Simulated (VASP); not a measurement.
# ZrS2 in VASP: single point with PBE+D3(BJ)

Aim: the single point of ZrS2 with PBE+D3(BJ).

Program: VASP 6.6.1. These are calculated values, not measurements. Logs are shortened: lines on timing, memory, paths and dates and some standing lists are left out, and cuts for length are marked.

**1. The cell of the first run**

The cell holds a slab with vacuum, 3 atoms: a = 3.649 Å, b = 3.649 Å, c = 19.917 Å, α = 90.00°, β = 90.00°, γ = 120.00°.

**2. Single point, PBE+D3(BJ)**

INCAR reads:

```
SYSTEM = ZrS2
  PREC = Accurate
  ENCUT = 400
  EDIFF = 1E-6
  ISMEAR = 0
  SIGMA = 0.05
  LREAL = .False.
  LASPH = .True.
  NELM = 120
  ALGO = Normal
  ISIF = 2
  LWAVE = .False.
  LCHARG = .False.
  LDIPOL = .True.
  IDIPOL = 3
  DIPOL = 0.5 0.5 0.274
  GGA = PE
  IVDW = 12
  NBANDS = 19
  GGA_COMPAT = .False.
  NELMDL = -8
```

KPOINTS reads:

```
regular mesh
0
Gamma
  9 9 1
  0 0 0
```

POSCAR reads:

```
ZrS2
1.0
    3.6489748174      0.0000000000      0.0000000000
   -1.8244874087      3.1601048897      0.0000000000
    0.0000000000      0.0000000000     19.9172137601
Zr S
1 2
Direct
    0.0000000000      0.0000000000      0.2740647836
    0.3333333333      0.6666666667      0.3472982639
    0.6666666667      0.3333333333      0.2008313034
```

Potentials or basis: VASP PAW PBE potentials, release 64 (Zr_sv, S).

Started as:

```bash
cat potpaw_PBE.64/Zr_sv/POTCAR potpaw_PBE.64/S/POTCAR > POTCAR
mpirun -np 1 vasp_std > vasp.out
```

OUTCAR:

```text
SYSTEM = ZrS2
   PREC = Accurate
   ENCUT = 400
   EDIFF = 1E-6
   ISMEAR = 0
   LREAL = .False.
   LASPH = .True.
   NELM = 120
   ISIF = 2
   GGA = PE
   IVDW = 12
   NELMDL = -8
 IVDW          = 12

 ion  position               nearest neighbor table
   1  0.000  0.000  0.274-   3 2.56   3 2.56   3 2.56   2 2.56   2 2.56   2 2.56
   2  0.333  0.667  0.347-   1 2.56   1 2.56   1 2.56
   3  0.667  0.333  0.201-   1 2.56   1 2.56   1 2.56

  LATTYP: Found a hexagonal cell.
 ALAT       =     3.6489748174
 C/A-ratio  =     5.4583039776

  Lattice vectors:

 A1 = (   3.6489748174,   0.0000000000,   0.0000000000)
 A2 = (  -1.8244874087,   3.1601048897,   0.0000000000)
 A3 = (   0.0000000000,   0.0000000000,  19.9172137601)

Analysis of symmetry for initial positions (statically):
=====================================================================
 Subroutine PRICEL returns:
 Original cell was already a primitive cell.

 Routine SETGRP: Setting up the symmetry group for a
 hexagonal supercell.

 Subroutine GETGRP returns: Found 12 space group operations
 (whereof  6 operations were pure point group operations)
 out of a pool of 24 trial point group operations.

The static configuration has the point symmetry C_3v.
 The point group associated with its full space group is D_3d.

Analysis of symmetry for dynamics (positions and initial velocities):
=====================================================================
 Subroutine PRICEL returns:
 Original cell was already a primitive cell.

 Routine SETGRP: Setting up the symmetry group for a
 hexagonal supercell.

 Subroutine GETGRP returns: Found 12 space group operations
 (whereof  6 operations were pure point group operations)
 out of a pool of 24 trial point group operations.

The dynamic configuration has the point symmetry C_3v.
 The point group associated with its full space group is D_3d.

 Subroutine INISYM returns: Found 12 space group operations
 (whereof  6 operations are pure point group operations),
 and found     1 'primitive' translations

----------------------------------------------------------------------------------------

                                     Primitive cell

  volume of cell :     229.6682

  direct lattice vectors                    reciprocal lattice vectors
     3.648974817  0.000000000  0.000000000     0.274049576  0.158222596  0.000000000
    -1.824487409  3.160104890  0.000000000     0.000000000  0.316445192  0.000000000
     0.000000000  0.000000000 19.917213760     0.000000000  0.000000000  0.050207826

  length of vectors
     3.648974817  3.648974817 19.917213760     0.316445192  0.316445192  0.050207826

  position of ions in fractional coordinates (direct lattice)
     0.000000000  0.000000000  0.274064784
     0.333333333  0.666666667  0.347298264
     0.666666667  0.333333333  0.200831303

  ion indices of the primitive-cell ions
   primitive index   ion index
                 1           1
                 2           2
                 3           3

----------------------------------------------------------------------------------------

 KPOINTS: regular mesh

Automatic generation of k-mesh.
 Grid dimensions read from file:
 generate k-points for:    9    9    1

 Generating k-lattice:

  Cartesian coordinates                     Fractional coordinates (reciprocal lattice)
     0.030449953  0.017580288  0.000000000     0.111111111  0.000000000  0.000000000
     0.000000000  0.035160577  0.000000000     0.000000000  0.111111111  0.000000000
     0.000000000  0.000000000  0.050207826     0.000000000  0.000000000  1.000000000

  Length of vectors
     0.035160577  0.035160577  0.050207826

  Shift w.r.t. Gamma in fractional coordinates (k-lattice)
     0.000000000  0.000000000  0.000000000

 Subroutine IBZKPT returns following result:
 ===========================================

 Found     12 irreducible k-points:

 Following reciprocal coordinates:
            Coordinates               Weight
  0.000000  0.000000  0.000000      1.000000
  0.111111 -0.000000  0.000000      6.000000
  0.222222 -0.000000  0.000000      6.000000
  0.333333 -0.000000  0.000000      6.000000
  0.444444 -0.000000  0.000000      6.000000
  0.111111  0.111111  0.000000      6.000000
  0.222222  0.111111  0.000000     12.000000
  0.333333  0.111111  0.000000     12.000000
  0.444444  0.111111  0.000000      6.000000
  0.222222  0.222222  0.000000      6.000000
  0.333333  0.222222  0.000000     12.000000
  0.333333  0.333333  0.000000      2.000000
   k-points           NKPTS =     12   k-points in BZ     NKDIM =     12   number of bands    NBANDS=     19
   number of dos      NEDOS =    301   number of ions     NIONS =      3
   total plane-waves  NPLWV =  80640
   dimension x,y,z NGX =    24 NGY =   24 NGZ =  140
   dimension x,y,z NGXF=    48 NGYF=   48 NGZF=  280
   ions per type =               1   2
   NGX,Y,Z   is equivalent  to a cutoff of  10.93, 10.93, 11.69 a.u.
   NGXF,Y,Z  is equivalent  to a cutoff of  21.87, 21.87, 23.37 a.u.
 SYSTEM =  ZrS2
   PREC   = accura    normal or accurate (medium, high low for compatibility)
   ISTART =      0    job   : 0-new  1-cont  2-samecut
   ICHARG =      2    charge: 1-file 2-atom 10-const
   ISPIN  =      1    spin polarized calculation?
   LNONCOLLINEAR =      F non collinear calculations
   LSORBIT =      F    spin-orbit coupling
   LASPH  =      T    aspherical Exc in radial PAW
   ENCUT  =  400.0 eV  29.40 Ry    5.42 a.u.   5.95  5.95 32.48*2*pi/ulx,y,z
   NELM   =    120;   NELMIN=  2; NELMDL= -8     # of ELM steps
   EDIFF  = 0.1E-05   stopping-criterion for ELM
   LREAL  =      F    real-space projection
   EDIFFG = 0.1E-04   stopping-criterion for IOM
   NSW    =      0    number of steps for IOM
   IBRION =     -1    ionic relax: 0-MD 1-quasi-New 2-CG
   NFREE  =      0    steps in history (QN), initial steepest desc. (CG)
   ISIF   =      2    stress and relaxation
   ISYM   =      2    0-nonsym 1-usesym 2-fastsym
   POTIM  = 0.5000    time-step for ionic-motion
   TEBEG  =    0.0;   TEEND  =   0.0 temperature during run
   PSTRESS=    0.0 pullay stress
   NELECT =      24.0000    total number of electrons
   NUPDOWN=      -1.0000    fix difference up-down
   EMIN   =  10.00;   EMAX   =-10.00  energy-range for DOS
   EFERMI =   0.00;   METHOD = LEGACY
   ISMEAR =     0;   SIGMA  =   0.05  broadening in eV -4-tet -1-fermi 0-gaus
   EFERMI_NEDOS =   21; number of points for ismear=-14 and -15
   IALGO  =     38    algorithm
   IMIX   =      4    mixing-type and parameters
     AMIX     =   0.40;   BMIX     =  1.00
     AMIX_MAG =   1.60;   BMIX_MAG =  1.00
  volume/ion in A,a.u.               =      76.56       516.63
  Fermi-wavevector in a.u.,A,eV,Ry     =   0.771102  1.457171  8.089992  0.594598
  Thomas-Fermi vector in A             =   1.872448
   LORBIT       =      0    0 simple, 1 ext, 2 COOP (PROOUT), +10 PAW based schemes
   GGA     = PE    functional components
   LHFCALC =     F    Hartree Fock is set to
   AEXX    =    0.0000 exact exchange contribution
   IVDW    =    12    specifies the selected vdW correction
   LEPSILON=     F    determine dielectric tensor
   LRPA    =     F    only Hartree local field effects (RPA)
 non-spin polarized calculation
 Gauss-broadening in eV      SIGMA  =   0.05
  energy-cutoff  :      400.00
  volume of cell :      229.67
 maximum number of plane-waves:      4218
 NGX is ok and might be reduce to    24
   NGX = 11   NGY = 11   NGZ = 65

 dipolmoment           0.000000      0.000000      0.000062 electrons x Angstroem

 number of electron      24.0000006 magnetization

 dipolmoment           0.000000      0.000000     -0.000003 electrons x Angstroem

 Free energy of the ion-electron system (eV)
  ---------------------------------------------------
  ext. energy  EPLUGINS =         0.00000000
  ---------------------------------------------------
  free energy    TOTEN  =       -21.42593339 eV

  energy without entropy =      -21.42593339  energy(sigma->0) =      -21.42593339

 E-fermi :  -2.8255     XC(G=0):  -3.3112

 val. band max:       -3.1569226913   @ k =   0.0000   0.0000   0.0000
 cond. band min:      -2.0313829886   @ k =   0.4444  -0.0000   0.0000
 fundamental gap:      1.1255397027
 Fermi energy:        -2.8254716252

 k-point     1 :       0.0000    0.0000    0.0000
  band No.  band energies     occupation
      1     -52.0154      2.00000
      2     -30.0828      2.00000
      3     -29.9231      2.00000
      4     -29.9231      2.00000
      5     -15.5925      2.00000
      6     -14.4445      2.00000
[... 11 lines left out ...]
     18       2.3779      0.00000
     19       2.8750      0.00000

 k-point     2 :       0.1111   -0.0000    0.0000
  band No.  band energies     occupation
      1     -52.0130      2.00000
      2     -30.0758      2.00000
      3     -29.9560      2.00000
      4     -29.9302      2.00000
      5     -15.4663      2.00000
      6     -14.4620      2.00000
[... 11 lines left out ...]
     18       2.7208      0.00000
     19       3.1318      0.00000

 k-point     3 :       0.2222   -0.0000    0.0000
  band No.  band energies     occupation
      1     -52.0070      2.00000
      2     -30.0589      2.00000
      3     -30.0371      2.00000
      4     -29.9480      2.00000
      5     -15.1398      2.00000
      6     -14.4983      2.00000
[... 11 lines left out ...]
     18       3.4204      0.00000
     19       3.7341      0.00000

 k-point     4 :       0.3333   -0.0000    0.0000
  band No.  band energies     occupation
      1     -52.0002      2.00000
      2     -30.1304      2.00000
      3     -30.0364      2.00000
      4     -29.9681      2.00000
      5     -14.8167      2.00000
      6     -14.4555      2.00000
[... 143 lines left out ...]
     18       4.6894      0.00000
     19       4.7728      0.00000

 k-point    11 :       0.3333    0.2222    0.0000
  band No.  band energies     occupation
      1     -51.9938      2.00000
      2     -30.1533      2.00000
      3     -30.0502      2.00000
      4     -30.0173      2.00000
      5     -14.5491      2.00000
      6     -14.3495      2.00000
[... 11 lines left out ...]
     18       4.7791      0.00000
     19       5.1877      0.00000

 k-point    12 :       0.3333    0.3333    0.0000
  band No.  band energies     occupation
      1     -51.9926      2.00000
      2     -30.1114      2.00000
      3     -30.1114      2.00000
      4     -30.0142      2.00000
      5     -14.4148      2.00000
      6     -14.4148      2.00000
[... 11 lines left out ...]
     18       5.4561      0.00000
     19       5.9375      0.00000

------------------------ aborting loop because EDIFF is reached ----------------------------------------

 vacuum level on the upper side and lower side of the slab       (xc-potential included)        -0.146        -0.148

 Edisp (eV)   -0.73749

 E8    (eV) :    -0.3343

  FORCE on cell =-STRESS in cart. coord.  units (eV):
  Direction    XX          YY          ZZ          XY          YZ          ZX
  --------------------------------------------------------------------------------------
  -------------------------------------------------------------------------------------
  Total      -0.04536    -0.04536    -0.02728    -0.00000     0.00000    -0.00000
  in kB      -0.31645    -0.31645    -0.19033    -0.00000     0.00000    -0.00000
  external pressure =       -0.27 kB  Pullay stress =        0.00 kB

 VOLUME and BASIS-vectors are now :
 -----------------------------------------------------------------------------
  energy-cutoff  :      400.00
  volume of cell :      229.67
      direct lattice vectors                 reciprocal lattice vectors
     3.648974817  0.000000000  0.000000000     0.274049576  0.158222596  0.000000000
    -1.824487409  3.160104890  0.000000000     0.000000000  0.316445192  0.000000000
     0.000000000  0.000000000 19.917213760     0.000000000  0.000000000  0.050207826

 POSITION                                       TOTAL-FORCE (eV/Angst)
 -----------------------------------------------------------------------------------
      0.00000      0.00000      5.45861         0.000000      0.000000     -0.000000
     -0.00000      2.10674      6.91721         0.000000     -0.000000      0.007352
      1.82449      1.05337      4.00000        -0.000000      0.000000     -0.007352
 -----------------------------------------------------------------------------------
    total drift:                                0.000000     -0.000000     -0.000060

  FREE ENERGIE OF THE ION-ELECTRON SYSTEM (eV)
  ---------------------------------------------------
  free  energy   TOTEN  =       -22.1634279542 eV

  energy  without entropy=      -22.1634279542  energy(sigma->0) =      -22.16342795

 vacuum level on the upper side and lower side of the slab         3.155         3.154
```

Wall time 69 s (1 thread of Intel Xeon 8481C, shared host); peak memory 0.27 GiB.

What came out:

```yaml
Free_energy: -22.1634 eV
Largest_force: 0.007 eV/Å
Band_gap_on_the_k_mesh: 1.13 eV (least direct gap 1.69 eV)
Dispersion_energy_per_atom: -0.246 eV
```

Forces in eV/Å, atoms in the order of the input:
```
Zr   0.000  0.000  0.000
S    0.000  0.000  0.007
S    0.000  0.000 -0.007
```
